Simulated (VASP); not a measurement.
Wanted: the native input for a VASP 6.6.1 run.

```
Task                   : single point
Functional             : PBE
Potentials or basis    : VASP PAW PBE potentials, release 64 (Ge_d)
Cutoff                 : 520 eV
k mesh                 : 13 × 13 × 13
Occupations            : fermi-dirac, width 0.05 eV
Spin                   : no spin polarisation
Dipole correction      : no
Further INCAR settings : ALGO = Normal; EDIFF = 1e-06; NBANDS = 13
```

The structure of Ge lies in POSCAR:

```
Ge
1.0
    2.7120740320      0.0000000000      0.0000000000
    0.0000000000      2.7120740320      0.0000000000
    0.0000000000      0.0000000000      2.7120740320
Ge
1
Direct
    0.0000000000      0.0000000000      0.0000000000
```

This isn't the form of Ge at room conditions, which is diamond.

These files were run (other wordings do the same):

INCAR

```
PREC     = Accurate       # precision mode
ENCUT    = 520            # plane-wave cutoff, eV
EDIFF    = 1E-6           # SCF threshold, eV
ISMEAR   = -1             # smearing method
SIGMA    = 0.05           # smearing width, eV
LREAL    = False          # projectors in reciprocal space
LASPH    = True           # aspherical terms in the spheres
NELM     = 60             # most SCF steps
ALGO     = Normal         # electronic algorithm
ISIF     = 2              # what is computed and relaxed
LWAVE    = False          # write WAVECAR
LCHARG   = True           # write CHGCAR
GGA      = PE             # functional
LELF     = True           # ELF
LVHAR    = True         
NBANDS   = 13             # bands
```

KPOINTS

```
Automatic mesh
0
Gamma
  13 13 13
```

Potentials or basis: VASP PAW PBE potentials, release 64 (Ge_d).

The run is started by

```bash
$ cat potpaw_PBE.64/Ge_d/POTCAR > POTCAR
$ mpirun -np 1 vasp_std > vasp.out
```

It gave:

```json
{"Pressure": "-0.1 GPa", "Band gap on the k mesh": "zero (bands 7 and 8 overlap by 8.83 eV)"}
```

It took 5 s on 1 thread of Intel(R) Xeon(R) 6975P-C (Granite Rapids) (shared host), peak memory 0.13 GiB.
